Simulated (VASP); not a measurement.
**Ce: single point with LDA+U**

The system is Ce.

```
Ce
1.0
     0.00000    2.58060    2.58060
     2.58060    0.00000    2.58060
     2.58060    2.58060    0.00000
Ce
1
Cartesian
  0.0000 0.0000 0.0000
```

- Program: VASP 6.6.1
- Task: single point
- Functional: LDA
- Potentials or basis: VASP PAW LDA potentials, release 64 (Ce)
- Cutoff: 500 eV
- k mesh: 10 × 10 × 10
- Occupations: fermi-dirac, width 0.1 eV
- Spin: collinear spin, ferromagnetic start
- Starting moments: [1.0] μB
- Hubbard terms: Ce f U = 1.0 eV
- Dipole correction: no
- Further INCAR settings: ALGO = Normal; EDIFF = 1e-06; NBANDS = 16

```yaml
Pressure: -9.2 GPa
Band_gap_on_the_k_mesh: zero (filled and empty bands overlap)
Net_moment: 0.00 μB per cell
Valence_electrons_inside_the_program's_atomic_spheres: Ce 9.65
```

Levels at points of the mesh, in eV from the Fermi level:
Spin up:
| k point | band 4 | band 5 | band 6 | band 7 | band 8 | band 9 |
| --- | --- | --- | --- | --- | --- | --- |
| (0.00, 0.00, 0.00) | -16.69 | -3.29 | -0.02 | 0.34 | 0.34 | 0.34 |
| (0.50, 0.00, 0.00) | -16.88 | -1.75 | 0.06 | 0.41 | 0.41 | 0.49 |
| (0.50, 0.50, 0.00) | -17.20 | -2.00 | -1.39 | 0.46 | 0.47 | 0.48 |
Spin down:
| k point | band 2 | band 3 | band 4 | band 5 | band 6 | band 7 | band 8 | band 9 | band 10 | band 11 |
| --- | --- | --- | --- | --- | --- | --- | --- | --- | --- | --- |
| (0.00, 0.00, 0.00) | -16.69 | -16.69 | -16.69 | -3.29 | -0.02 | 0.34 | 0.34 | 0.34 | 0.83 | 0.83 |
| (0.50, 0.00, 0.00) | -18.13 | -16.88 | -16.88 | -1.75 | 0.06 | 0.41 | 0.41 | 0.49 | 0.67 | 0.67 |
| (0.50, 0.50, 0.00) | -18.03 | -17.20 | -17.20 | -2.00 | -1.39 | 0.46 | 0.47 | 0.48 | 0.48 | 0.60 |

Eigenvalues of the final occupation matrices:
| site | spin | trace | eigenvalues |
| --- | --- | --- | --- |
| site 1 f | 1 | 0.49 | 0.02 0.02 0.02 0.09 0.09 0.09 0.16 |
| site 1 f | 2 | 0.49 | 0.02 0.02 0.02 0.09 0.09 0.09 0.16 |

Run time: 4.3 min on 1 thread of Intel Xeon 8481C (shared host), peak memory 0.19 GiB.

Caveat: the magnetic or orbital state may not be the lowest; the cell stands under tension; the moments typed at the start vanished in this run; spin-orbit coupling is left out, which moves the levels of the heavy elements. The state reached can hang on the start; a lower one may exist.
